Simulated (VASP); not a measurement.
# CoO in VASP: further runs

Runs on CoO. Level: PBEsol. Tasks: single point, relaxation of cell and atoms.

Program: VASP 6.6.1. These are calculated values, not measurements. Logs are shortened: lines on timing, memory, paths and dates and some standing lists are left out, and cuts for length are marked.

## 1. The cell of the first run

Symmetry: R-3m, No. 166, trigonal system. The conventional cell has a = 3.011 Å, b = 3.011 Å, c = 7.320 Å, α = 90.00°, β = 90.00°, γ = 120.00°. Within 2.8 Å of Co (site symmetry -3m) lie 6 O at 2.12 Å. Within 2.8 Å of O (site symmetry -3m) lie 6 Co at 2.12 Å.

## 2. Single point, PBEsol

INCAR reads:

```
SYSTEM = CoO
ALGO = Normal ; EDIFF = 1E-7
ENCUT = 520 ; GGA = PS
ISIF = 2 ; ISMEAR = 0
LASPH = .True. ; LCHARG = .False.
LREAL = .False. ; LWAVE = .False.
NBANDS = 14 ; NELM = 100
PREC = Accurate ; SIGMA = 0.1
```

KPOINTS reads:

```
k-points
0
Gamma
  18 18 18
  0 0 0
```

POSCAR reads:

```
CoO
1.0
    1.5054695445      0.8691832468      2.4399269062
   -1.5054695445      0.8691832468      2.4399269062
    0.0000000000     -1.7383664936      2.4399269062
Co O
1 1
Direct
    0.0000000000      0.0000000000      0.0000000000
    0.5000000000      0.5000000000      0.5000000000
```

Potentials or basis: VASP PAW PBE potentials, release 64 (Co, O).

The run is started by

```bash
cat potpaw_PBE.64/Co/POTCAR potpaw_PBE.64/O/POTCAR > POTCAR
mpirun -np 1 vasp_std > vasp.out
```

OUTCAR:

```text
SYSTEM = CoO
   EDIFF = 1E-7
   ENCUT = 520
   GGA = PS
   ISIF = 2
   ISMEAR = 0
   LASPH = .True.
   LREAL = .False.
   NELM = 100
   PREC = Accurate

 ion  position               nearest neighbor table
   1  0.000  0.000  0.000-   2 2.12   2 2.12   2 2.12   2 2.12   2 2.12   2 2.12
   2  0.500  0.500  0.500-   1 2.12   1 2.12   1 2.12   1 2.12   1 2.12   1 2.12

  LATTYP: Found a trigonal (rhomboedric) cell.
 ALAT       =     2.9958573687
 COS(alpha) =     0.4949531368

  Lattice vectors:

 A1 = (   1.5054695445,   0.8691832468,   2.4399269062)
 A2 = (  -1.5054695445,   0.8691832468,   2.4399269062)
 A3 = (   0.0000000000,  -1.7383664936,   2.4399269062)

Analysis of symmetry for initial positions (statically):
=====================================================================
 Subroutine PRICEL returns:
 Original cell was already a primitive cell.

 Routine SETGRP: Setting up the symmetry group for a
 trigonal (rhombohedral) supercell.

 Subroutine GETGRP returns: Found 12 space group operations
 (whereof 12 operations were pure point group operations)
 out of a pool of 12 trial point group operations.

The static configuration has the point symmetry D_3d.

Analysis of symmetry for dynamics (positions and initial velocities):
=====================================================================
 Subroutine PRICEL returns:
 Original cell was already a primitive cell.

 Routine SETGRP: Setting up the symmetry group for a
 trigonal (rhombohedral) supercell.

 Subroutine GETGRP returns: Found 12 space group operations
 (whereof 12 operations were pure point group operations)
 out of a pool of 12 trial point group operations.

The dynamic configuration has the point symmetry D_3d.

 Subroutine INISYM returns: Found 12 space group operations
 (whereof 12 operations are pure point group operations),
 and found     1 'primitive' translations

----------------------------------------------------------------------------------------

                                     Primitive cell

  volume of cell :      19.1563

  direct lattice vectors                    reciprocal lattice vectors
     1.505469544  0.869183247  2.439926906     0.332122295  0.191750896  0.136616114
    -1.505469544  0.869183247  2.439926906    -0.332122295  0.191750896  0.136616114
     0.000000000 -1.738366494  2.439926906     0.000000000 -0.383501793  0.136616114

  length of vectors
     2.995857369  2.995857369  2.995857369     0.407108816  0.407108816  0.407108816
[... 85 lines left out ...]
   IBRION =     -1    ionic relax: 0-MD 1-quasi-New 2-CG
   NFREE  =      0    steps in history (QN), initial steepest desc. (CG)
   ISIF   =      2    stress and relaxation
   ISYM   =      2    0-nonsym 1-usesym 2-fastsym
   POTIM  = 0.5000    time-step for ionic-motion
   TEBEG  =    0.0;   TEEND  =   0.0 temperature during run
   PSTRESS=    0.0 pullay stress
   NELECT =      15.0000    total number of electrons
   NUPDOWN=      -1.0000    fix difference up-down
   EMIN   =  10.00;   EMAX   =-10.00  energy-range for DOS
   EFERMI =   0.00;   METHOD = LEGACY
   ISMEAR =     0;   SIGMA  =   0.10  broadening in eV -4-tet -1-fermi 0-gaus
   EFERMI_NEDOS =   21; number of points for ismear=-14 and -15
   IALGO  =     38    algorithm
   IMIX   =      4    mixing-type and parameters
     AMIX     =   0.40;   BMIX     =  1.00
     AMIX_MAG =   1.60;   BMIX_MAG =  1.00
  volume/ion in A,a.u.               =       9.58        64.64
  Fermi-wavevector in a.u.,A,eV,Ry     =   1.508927  2.851458 30.978555  2.276860
  Thomas-Fermi vector in A             =   2.619316
   LORBIT       =      0    0 simple, 1 ext, 2 COOP (PROOUT), +10 PAW based schemes
   GGA     = PS    functional components
   LHFCALC =     F    Hartree Fock is set to
   AEXX    =    0.0000 exact exchange contribution
   IVDW    =     0    specifies the selected vdW correction
   LEPSILON=     F    determine dielectric tensor
   LRPA    =     F    only Hartree local field effects (RPA)
 non-spin polarized calculation
 Gauss-broadening in eV      SIGMA  =   0.10
  energy-cutoff  :      520.00
  volume of cell :       19.16
 maximum number of plane-waves:       534
   NGX = 11   NGY = 11   NGZ = 11

 number of electron      15.0000006 magnetization

 Free energy of the ion-electron system (eV)
  ---------------------------------------------------
  ext. energy  EPLUGINS =         0.00000000
  ---------------------------------------------------
  free energy    TOTEN  =       -13.50560481 eV

  energy without entropy =      -13.48279825  energy(sigma->0) =      -13.49420153

 E-fermi :   7.6565     XC(G=0): -12.7282

 val. band max:        7.6564017801   @ k =  -0.3889   0.3333   0.2778
 cond. band min:       7.6567679766   @ k =   0.5000   0.3333   0.0000
 fundamental gap:      0.0003661965
 Fermi energy:         7.6564901697

 k-point     1 :       0.0000    0.0000    0.0000
  band No.  band energies     occupation
      1     -12.6554      2.00000
      2       4.3075      2.00000
      3       4.3075      2.00000
      4       4.3547      2.00000
      5       6.3192      2.00000
      6       6.3192      2.00000
      7       6.3560      2.00000
      8       6.5949      2.00000
      9       6.5949      2.00000
     10       8.9665      0.00000
     11      24.5580      0.00000
     12      26.2160      0.00000
     13      26.2160      0.00000
     14      26.4182      0.00000
[... 377 lines left out ...]
      1     -12.1093      2.00000
      2       1.6029      2.00000
      3       2.9942      2.00000
      4       3.1406      2.00000
      5       6.7003      2.00000
      6       6.7421      2.00000
      7       6.9575      2.00000
      8       7.7742      0.09595
      9       8.3156      0.00000
     10      11.5876      0.00000
     11      19.7954      0.00000
     12      23.2275      0.00000
     13      24.2617      0.00000
     14      28.1569      0.00000

 [... further k-points ...]
[... 5 lines left out ...]
  --------------------------------------------------------------------------------------
  -------------------------------------------------------------------------------------
  Total       -3.2988596     -3.2988596     -3.2497973     -0.0000000     -0.0000000      0.0000000
  in kB     -275.9071955   -275.9071955   -271.8037632     -0.0000000     -0.0000000      0.0000000
  external PRESSURE =    -274.5393847 kB  Pullay stress =       0.0000000 kB

 VOLUME and BASIS-vectors are now :
 -----------------------------------------------------------------------------
  energy-cutoff  :      520.00
  volume of cell :       19.16
      direct lattice vectors                 reciprocal lattice vectors
     1.505469544  0.869183247  2.439926906     0.332122295  0.191750896  0.136616114
    -1.505469544  0.869183247  2.439926906    -0.332122295  0.191750896  0.136616114
     0.000000000 -1.738366494  2.439926906     0.000000000 -0.383501793  0.136616114

 POSITION                                       TOTAL-FORCE (eV/Angst)
 -----------------------------------------------------------------------------------
      0.00000      0.00000      0.00000        -0.000000      0.000000     -0.000000
      0.00000      0.00000      3.65989         0.000000     -0.000000      0.000000
 -----------------------------------------------------------------------------------
    total drift:                               -0.000000      0.000000     -0.000000

  FREE ENERGIE OF THE ION-ELECTRON SYSTEM (eV)
  ---------------------------------------------------
  free  energy   TOTEN  =       -13.5056048062 eV

  energy  without entropy=      -13.4827982532  energy(sigma->0) =      -13.49420153
```

Wall time 74 s (1 thread of Intel Xeon 6975P-C (Granite Rapids), shared host); peak memory 0.27 GiB.

Results:

```
Free energy            : -13.5056 eV
Pressure               : -27.5 GPa
Band gap on the k mesh : zero (an odd number of electrons rules out a gap without spin polarisation)
```

Caveat: the cell stands under tension; the PAW data sets were made with another functional, which shifts forces and pressure a little; an odd number of electrons without spin polarisation forces a metal; a magnetic or distorted state may lie lower; the run has no spin polarisation; semilocal functionals often make such compounds metallic where correlation or magnetic order opens a gap, which also shifts bond lengths. With open d or f shells a metallic result of PBEsol can be an artefact of self-interaction; +U or a hybrid may open a gap.

## 3. Single point, PBEsol

This run uses another cell than the first one, of 8.22 Å³/atom.

INCAR reads:

```
SYSTEM = CoO
  ALGO = Normal
  EDIFF = 1E-7
  ENCUT = 520
  GGA = PS
  ISIF = 2
  ISMEAR = 0
  LASPH = .True.
  LCHARG = .False.
  LREAL = .False.
  LWAVE = .False.
  NBANDS = 14
  NELM = 60
  PREC = Accurate
  SIGMA = 0.1
```

KPOINTS is that of step 2.

POSCAR reads:

```
CoO
1.0
    1.4272256425      0.8240091089      2.3303045136
   -1.4272256425      0.8240091089      2.3303045136
    0.0000000000     -1.6480182178      2.3303045136
Co O
1 1
Direct
    0.0000000000      0.0000000000      0.0000000000
    0.5000000000      0.5000000000      0.5000000000
```

Potentials or basis: VASP PAW PBE potentials, release 64 (Co, O).

The run is started by

```bash
cat potpaw_PBE.64/Co/POTCAR potpaw_PBE.64/O/POTCAR > POTCAR
mpirun -np 1 vasp_std > vasp.out
```

Run time: 70 s. Hardware: 1 thread of Intel Xeon 6975P-C (Granite Rapids), shared host; peak memory 0.25 GiB.

It converged, with:

```
Free energy            : -13.7706 eV
Pressure               : 0.1 GPa
Band gap on the k mesh : zero (an odd number of electrons rules out a gap without spin polarisation)
```

Levels at points of the mesh, in eV from the Fermi level:
```csv
k point,band 4,band 5,band 6,band 7,band 8,band 9,band 10,band 11
"(0.00, 0.00, 0.00)",-4.04,-1.82,-1.82,-1.82,-1.43,-1.43,2.16,17.30
"(0.50, 0.00, 0.00)",-6.59,-0.61,-0.61,-0.23,1.91,1.91,5.54,11.12
"(0.50, 0.50, 0.00)",-5.41,-3.27,-0.87,-0.22,-0.22,-0.05,7.54,10.84
"(0.50, 0.50, 0.50)",-6.59,-0.61,-0.61,-0.23,1.91,1.91,5.54,11.12
```

Caveat: the PAW data sets were made with another functional, which shifts forces and pressure a little; an odd number of electrons without spin polarisation forces a metal; a magnetic or distorted state may lie lower; the run has no spin polarisation; semilocal functionals often make such compounds metallic where correlation or magnetic order opens a gap, which also shifts bond lengths. Spin polarisation is off, so any magnetic state and its effect on volume and gap are missing.

## 4. Relaxation of cell and atoms, PBEsol

INCAR reads:

```
SYSTEM = CoO
PREC     = Accurate       ! precision mode
ENCUT    = 600            ! plane-wave cutoff, eV
EDIFF    = 1E-6           ! SCF threshold, eV
ISMEAR   = 0              ! smearing method
SIGMA    = 0.1            ! smearing width, eV
LREAL    = .False.        ! projectors in reciprocal space
LASPH    = .True.         ! aspherical terms in the spheres
NELM     = 80             ! most SCF steps
ALGO     = Normal         ! electronic algorithm
ISIF     = 3              ! what is computed and relaxed
LWAVE    = .False.        ! write WAVECAR
LCHARG   = .False.        ! write CHGCAR
GGA      = PS             ! functional
IBRION   = 2              ! ionic algorithm
NSW      = 80             ! ionic steps
EDIFFG   = -0.01          ! ionic threshold
```

KPOINTS reads:

```
Automatic mesh
0
Gamma
  18 18 18
  0 0 0
```

POSCAR reads:

```
CoO
1.0
    1.5054695445      0.8691832468      2.4399269062
   -1.5054695445      0.8691832468      2.4399269062
    0.0000000000     -1.7383664936      2.4399269062
Co O
1 1
Direct
    0.0000000000      0.0000000000      0.0000000000
    0.5000000000      0.5000000000      0.5000000000
```

The run is started by

```bash
cat potpaw_PBE.64/Co/POTCAR potpaw_PBE.64/O/POTCAR > POTCAR
mpirun -np 1 vasp_std > vasp.out
```

It took 4.9 min on 1 thread of Intel Xeon 6975P-C (Granite Rapids), shared host; peak memory 0.3 GiB.

Results (log left out):

| Item | Value |
| --- | --- |
| Free energy | -13.7801 eV |
| Relaxed volume | 8.22 Å³/atom |
| Relaxed cell | a = 2.851 Å, b = 2.851 Å, c = 2.851 Å, α = 60.11°, β = 60.11°, γ = 60.11° |
| Space group after relaxing (to 0.1 Å) | Fm-3m (No. 225) |
| Energy gained by relaxing | 136.6 meV/atom |
| Ionic steps | 8 |
| Pressure after relaxing | 0.0 GPa |
| Band gap on the k mesh | zero (an odd number of electrons rules out a gap without spin polarisation) |

Stress tensor (GPa, compression positive):
```
-0.08  0.00  0.00
 0.00 -0.08  0.00
 0.00  0.00  0.06
```

The path:
```csv
step,energy change (eV),largest force (eV/Å),pressure (GPa),volume (Å³)
1,0.0000,0.0000,-27.62,19.16
2,-0.1402,0.0000,31.19,14.93
3,-0.2730,0.0000,-0.41,16.45
4,-0.2730,0.0000,0.38,16.40
5,-0.2730,0.0000,-0.24,16.45
6,-0.2731,0.0000,-0.08,16.43
7,-0.2731,0.0000,0.06,16.43
8,-0.2731,0.0000,-0.03,16.43
```

Final structure:
```xyz
2
Lattice="1.4280 0.8244 2.3261 -1.4280 0.8244 2.3261 0.0000 -1.6489 2.3261" Properties=species:S:1:pos:R:3 pbc="T T T"
Co    0.0000    0.0000    0.0000
O     0.0000    0.0000    3.4891
```

Levels at points of the mesh, in eV from the Fermi level:
```
           k point  band 4  band 5  band 6  band 7  band 8  band 9  band 10  band 11
(0.00, 0.00, 0.00)   -4.03   -1.83   -1.83   -1.81   -1.43   -1.43     2.16    17.30
(0.50, 0.00, 0.00)   -6.58   -0.62   -0.61   -0.23    1.91    1.92     5.55    11.12
(0.50, 0.50, 0.00)   -5.41   -3.28   -0.87   -0.22   -0.22   -0.05     7.54    10.85
(0.50, 0.50, 0.50)   -6.61   -0.61   -0.61   -0.22    1.92    1.92     5.53    11.16
```

Caveat: the PAW data sets were made with another functional, which shifts forces and pressure a little; an odd number of electrons without spin polarisation forces a metal; a magnetic or distorted state may lie lower; the run has no spin polarisation; semilocal functionals often make such compounds metallic where correlation or magnetic order opens a gap, which also shifts bond lengths. Spin polarisation is off, so any magnetic state and its effect on volume and gap are missing.

## 5. Summary

```csv
task,cell,cutoff (eV),gap on the mesh (eV),pressure (GPa)
single point,"a = 2.996 Å, angles 60.3°, 2 atoms",520,none,-27.5
single point,"a = 2.854 Å, angles 60.0°, 2 atoms",520,none,0.1
relaxation of cell and atoms,"relaxed from a = 2.996 Å, angles 60.3°, 2 atoms",600,none,0.0
```

Alike in all rows: level PBEsol; potentials or basis VASP PAW PBE potentials, release 64 (Co, O); no spin polarisation; k mesh 18 × 18 × 18; smearing gaussian 0.1 eV.

Caveats: the PAW data sets were made with another functional, which shifts forces and pressure a little; an odd number of electrons without spin polarisation forces a metal; a magnetic or distorted state may lie lower; the run has no spin polarisation; semilocal functionals often make such compounds metallic where correlation or magnetic order opens a gap, which also shifts bond lengths; the cell stands under tension (at least some runs).

Absolute energies hang on the potentials; compare differences alone.
